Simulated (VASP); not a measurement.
# CaF2 (Fm-3m) in VASP: vibrations by perturbation theory with PBE

Aim: the vibrations by perturbation theory of CaF2 with PBE.

All numbers are computed with VASP 6.6.1; they aren't measurements. Logs are shortened: lines on timing, memory, paths and dates and some standing lists are left out, and cuts for length are marked.

**1. The cell of the first run**

The structure is cubic, space group Fm-3m (No. 225). The conventional cell has a = 5.511 Å, b = 5.511 Å, c = 5.511 Å, α = 90.00°, β = 90.00°, γ = 90.00°. Within 3.2 Å of Ca (site symmetry m-3m) lie 8 F at 2.39 Å. F (site symmetry -43m) has 4 Ca at 2.39 Å and 6 F at 2.76 Å within 3.2 Å.

**2. Vibrations by perturbation theory, PBE**

INCAR

```
PREC = Accurate ; ENCUT = 600
EDIFF = 1E-8 ; ISMEAR = 0
SIGMA = 0.01 ; LREAL = F
LASPH = T ; NELM = 120
ALGO = Normal ; ISIF = 2
LWAVE = F ; LCHARG = F
GGA = PE ; NBANDS = 19
IBRION = 8 ; NSW = 1
LEPSILON = T ; GGA_COMPAT = F
```

KPOINTS

```
Automatic mesh
0
Gamma
  8 8 8
```

POSCAR

```
CaF2
1.0
    0.0000000000      2.7555092272      2.7555092272
    2.7555092272      0.0000000000      2.7555092272
    2.7555092272      2.7555092272      0.0000000000
Ca F
1 2
Direct
    0.0000000000      0.0000000000      0.0000000000
    0.2500000000      0.2500000000      0.2500000000
    0.7500000000      0.7500000000      0.7500000000
```

Potentials or basis: VASP PAW PBE potentials, release 64 (Ca_sv, F).

Launch:

```bash
$ cat potpaw_PBE.64/Ca_sv/POTCAR potpaw_PBE.64/F/POTCAR > POTCAR
$ mpirun -np 1 vasp_std > vasp.out
```

OUTCAR:

```text
PREC = Accurate
   ENCUT = 600
   EDIFF = 1E-8
   ISMEAR = 0
   LREAL = F
   LASPH = T
   NELM = 120
   ISIF = 2
   GGA = PE
   IBRION = 8
   NSW = 1
   LEPSILON = T

 ion  position               nearest neighbor table
   1  0.000  0.000  0.000-   3 2.39   3 2.39   3 2.39   2 2.39   2 2.39   2 2.39   3 2.39   2 2.39

   2  0.250  0.250  0.250-   1 2.39   1 2.39   1 2.39   1 2.39
   3  0.750  0.750  0.750-   1 2.39   1 2.39   1 2.39   1 2.39

  LATTYP: Found a face centered cubic cell.
 ALAT       =     5.5110184544

  Lattice vectors:

 A1 = (   0.0000000000,   2.7555092272,   2.7555092272)
 A2 = (   2.7555092272,   0.0000000000,   2.7555092272)
 A3 = (   2.7555092272,   2.7555092272,   0.0000000000)

Analysis of symmetry for initial positions (statically):
=====================================================================
 Subroutine PRICEL returns:
 Original cell was already a primitive cell.

 Routine SETGRP: Setting up the symmetry group for a
 face centered cubic supercell.

 Subroutine GETGRP returns: Found 48 space group operations
 (whereof 48 operations were pure point group operations)
 out of a pool of 48 trial point group operations.

The static configuration has the point symmetry O_h .

Analysis of symmetry for dynamics (positions and initial velocities):
=====================================================================
 Subroutine PRICEL returns:
 Original cell was already a primitive cell.

 Routine SETGRP: Setting up the symmetry group for a
 face centered cubic supercell.

 Subroutine GETGRP returns: Found 48 space group operations
 (whereof 48 operations were pure point group operations)
 out of a pool of 48 trial point group operations.

The dynamic configuration has the point symmetry O_h .

 Subroutine INISYM returns: Found 48 space group operations
 (whereof 48 operations are pure point group operations),
 and found     1 'primitive' translations

----------------------------------------------------------------------------------------

                                     Primitive cell

  volume of cell :      41.8442

  direct lattice vectors                    reciprocal lattice vectors
     0.000000000  2.755509227  2.755509227    -0.181454664  0.181454664  0.181454664
     2.755509227  0.000000000  2.755509227     0.181454664 -0.181454664  0.181454664
     2.755509227  2.755509227  0.000000000     0.181454664  0.181454664 -0.181454664

  length of vectors
     3.896878520  3.896878520  3.896878520     0.314288697  0.314288697  0.314288697

  position of ions in fractional coordinates (direct lattice)
     0.000000000  0.000000000  0.000000000
     0.250000000  0.250000000  0.250000000
     0.750000000  0.750000000  0.750000000

  ion indices of the primitive-cell ions
   primitive index   ion index
                 1           1
                 2           2
                 3           3

----------------------------------------------------------------------------------------

 KPOINTS: Automatic mesh

Automatic generation of k-mesh.
 Grid dimensions read from file:
 generate k-points for:    8    8    8

 Generating k-lattice:

  Cartesian coordinates                     Fractional coordinates (reciprocal lattice)
    -0.022681833  0.022681833  0.022681833     0.125000000  0.000000000  0.000000000
     0.022681833 -0.022681833  0.022681833     0.000000000  0.125000000  0.000000000
[... 656 lines left out ...]
      0.00000      0.00000      0.00000        -0.000000     -0.000000     -0.000000
      1.37775      1.37775      1.37775        -0.000000     -0.000000     -0.000000
      4.13326      4.13326      4.13326         0.000000      0.000000      0.000000
 -----------------------------------------------------------------------------------
    total drift:                                0.000000     -0.000000      0.000000

  FREE ENERGIE OF THE ION-ELECTRON SYSTEM (eV)
  ---------------------------------------------------
  free  energy   TOTEN  =       -17.3447469639 eV

  energy  without entropy=      -17.3447469639  energy(sigma->0) =      -17.34474696

 HEAD OF MICROSCOPIC STATIC DIELECTRIC TENSOR (INDEPENDENT PARTICLE, excluding Hartree and local field effects)
 ------------------------------------------------------
           2.339057     0.000000    -0.000000
           0.000000     2.339057     0.000000
           0.000000     0.000000     2.339057
 ------------------------------------------------------

 Free energy of the ion-electron system (eV)
  ---------------------------------------------------
  ---------------------------------------------------
  free energy    TOTEN  =        -0.15836442 eV

  energy without entropy =       -0.15836442

------------------------ aborting loop because EDIFF is reached ----------------------------------------

--------------------------------------- Ionic step        2  -------------------------------------------

------------------------ aborting loop because EDIFF is reached ----------------------------------------

--------------------------------------- Ionic step        3  -------------------------------------------

------------------------ aborting loop because EDIFF is reached ----------------------------------------

 PIEZOELECTRIC TENSOR FIELD DIRECTION 3  (e Angst)
 -----------------------------------------------------------------------------
     0.00009  0.00000  0.00000           (  0.00000  0.00000  0.00000)
     0.00000  0.00009  0.00000           (  0.00000  0.00000  0.00000)
    -0.00000  0.00000 -0.00003           (  0.00000  0.00000 -0.00001)

 PIEZOELECTRIC TENSOR FIELD DIRECTION 3  (C/m^2)
 -----------------------------------------------------------------------------
     0.00004  0.00000  0.00000
     0.00000  0.00004  0.00000
    -0.00000  0.00000 -0.00001

--------------------------------------- Ionic step        4  -------------------------------------------

------------------------ aborting loop because EDIFF is reached ----------------------------------------

[... ionic steps 5 to 6 ...]

--------------------------------------- Ionic step        7  -------------------------------------------

 Free energy of the ion-electron system (eV)
  ---------------------------------------------------
  ---------------------------------------------------
  free energy    TOTEN  =        -0.53729965 eV

  energy without entropy =       -0.53729965

------------------------ aborting loop because EDIFF is reached ----------------------------------------

 INTERNAL STRAIN TENSOR  FOR ION    2  DIRECTION 1   (eV/Angst):
 -----------------------------------------------------------------------------
    -0.00522  0.00000  0.00000
     0.00000  0.00164 -2.15732
     0.00000 -2.15732  0.00164

 MACROSCOPIC STATIC DIELECTRIC TENSOR (including local field effects in DFT)
 ------------------------------------------------------
           2.255234     0.000000     0.000000
           0.000000     2.255234     0.000000
           0.000000     0.000000     2.255234
 ------------------------------------------------------

 PIEZOELECTRIC TENSOR (including local field effects)  for field in x, y, z        (e  Angst)
          XX          YY          ZZ          XY          YZ          ZX
  --------------------------------------------------------------------------------
  x     0.00000     0.00000     0.00000     0.00000     0.00000     0.00000
  y     0.00000     0.00000     0.00000     0.00000     0.00000     0.00000
  z     0.00000     0.00000     0.00000     0.00000     0.00000     0.00000

 PIEZOELECTRIC TENSOR (including local field effects)  for field in x, y, z        (C/m^2)
          XX          YY          ZZ          XY          YZ          ZX
  --------------------------------------------------------------------------------
  x     0.00000     0.00000     0.00000     0.00000     0.00000     0.00000
  y     0.00000     0.00000     0.00000     0.00000     0.00000     0.00000
  z     0.00000     0.00000     0.00000     0.00000     0.00000     0.00000

 BORN EFFECTIVE CHARGES (including local field effects) (in |e|, cummulative output)
 ---------------------------------------------------------------------------------
 ion    1
    1     2.36070     0.00000     0.00000
    2     0.00000     2.36070     0.00000
    3     0.00000     0.00000     2.36070
 ion    2
    1    -1.18035     0.00000     0.00000
    2     0.00000    -1.18035     0.00000
    3     0.00000     0.00000    -1.18035
 ion    3
    1    -1.18035     0.00000     0.00000
    2     0.00000    -1.18035     0.00000
    3     0.00000     0.00000    -1.18035

 INTERNAL STRAIN TENSOR FOR ION    3 for displacements in x,y,z  (eV/Angst):
          X           Y           Z          XY          YZ          ZX
  --------------------------------------------------------------------------------
  x    -0.00000    -0.00000    -0.00000     0.00000     2.15732     0.00000
  y    -0.00000    -0.00000    -0.00000     0.00000     0.00000     2.15732
  z    -0.00000    -0.00000    -0.00000     2.15732     0.00000     0.00000

 SECOND DERIVATIVES (NOT SYMMETRIZED)
 ------------------------------------
               1X          1Y          1Z          2X          2Y          2Z          3X          3Y          3Z
  1X    -3.960605    0.000000    0.000000    1.980303   -0.000000    0.000000    1.980303   -0.000000    0.000000
  1Y     0.000000   -3.960605    0.000000   -0.000000    1.980303   -0.000000   -0.000000    1.980303   -0.000000
  1Z     0.000000    0.000000   -3.960605    0.000000   -0.000000    1.980303    0.000000   -0.000000    1.980303
  2X     1.998563   -0.000000   -0.000000   -4.329638    0.000000    0.000000    2.331075    0.000000    0.000000
  2Y    -0.000000    1.998563    0.000000    0.000000   -4.329638    0.000000    0.000000    2.331075   -0.000000
  2Z    -0.000000    0.000000    1.998563    0.000000    0.000000   -4.329638    0.000000   -0.000000    2.331075
  3X     1.998563   -0.000000   -0.000000    2.331075    0.000000    0.000000   -4.329638    0.000000    0.000000
  3Y    -0.000000    1.998563    0.000000    0.000000    2.331075   -0.000000    0.000000   -4.329638    0.000000
  3Z    -0.000000    0.000000    1.998563    0.000000   -0.000000    2.331075    0.000000    0.000000   -4.329638

 Eigenvectors and eigenvalues of the dynamical matrix
 ----------------------------------------------------

   1 f  =    9.256720 THz    58.161687 2PiTHz  308.770940 cm-1    38.282700 meV
             X         Y         Z           dx          dy          dz
      0.000000  0.000000  0.000000    -0.000000    0.000000   -0.000000
      1.377755  1.377755  1.377755    -0.045289   -0.705071    0.028695
      4.133264  4.133264  4.133264     0.045289    0.705071   -0.028695
[... 43 lines left out ...]
   9 f/i=    0.016195 THz     0.101759 2PiTHz    0.540220 cm-1     0.066979 meV
             X         Y         Z           dx          dy          dz
      0.000000  0.000000  0.000000     0.475515   -0.348590    0.409874
      1.377755  1.377755  1.377755     0.325891   -0.238904    0.280904
      4.133264  4.133264  4.133264     0.325891   -0.238904    0.280904

--------------------------------------------------------------------------------------------------------

 MACROSCOPIC STATIC DIELECTRIC TENSOR IONIC CONTRIBUTION
 ------------------------------------------------------
           6.066129    -0.000000     0.000000
          -0.000000     6.066129     0.000000
           0.000000     0.000000     6.066129
 ------------------------------------------------------

 ELASTIC MODULI CONTR FROM IONIC RELAXATION (kBar)
 Direction    XX          YY          ZZ          XY          YZ          ZX
 --------------------------------------------------------------------------------
 XX          -0.0000     -0.0000     -0.0000      0.0000      0.0000      0.0000
 YY          -0.0000     -0.0000     -0.0000      0.0000      0.0000      0.0000
 ZZ          -0.0000     -0.0000     -0.0000      0.0000      0.0000      0.0000
 XY           0.0000      0.0000      0.0000    -53.5072      0.0000      0.0000
 YZ           0.0000      0.0000      0.0000      0.0000    -53.5072      0.0000
 ZX           0.0000      0.0000      0.0000      0.0000      0.0000    -53.5072
 --------------------------------------------------------------------------------

 PIEZOELECTRIC TENSOR IONIC CONTR  for field in x, y, z        (C/m^2)
          XX          YY          ZZ          XY          YZ          ZX
  --------------------------------------------------------------------------------
  x    -0.00000    -0.00000    -0.00000     0.00000     0.00000     0.00000
  y    -0.00000    -0.00000    -0.00000     0.00000     0.00000     0.00000
  z    -0.00000    -0.00000    -0.00000     0.00000    -0.00000    -0.00000
```

Run time: 20 min. Hardware: 1 thread of Intel Xeon 8259CL, shared host; peak memory 0.37 GiB.

What came out:

```
Electronic dielectric tensor (diagonal)                 : 2.26
Born charges (mean of the diagonal)                     : Ca +2.36; F -1.18 e
Highest phonon frequency at Γ, LO-TO splitting left out : 309 cm⁻¹
```

Phonon frequencies in cm⁻¹ (negative: imaginary):
```csv
q point,frequencies
"(0.000, 0.000, 0.000)",-1 -1 -1 236 236 236 309 309 309
```

Electronic dielectric tensor:
```
2.26 0.00 0.00
0.00 2.26 0.00
0.00 0.00 2.26
```

Born effective charge tensors (e):
atom 1, Ca
```
2.36 0.00 0.00
0.00 2.36 0.00
0.00 0.00 2.36
```
atom 2, F
```
-1.18  0.00  0.00
 0.00 -1.18  0.00
 0.00  0.00 -1.18
```
atom 3, F
```
-1.18  0.00  0.00
 0.00 -1.18  0.00
 0.00  0.00 -1.18
```
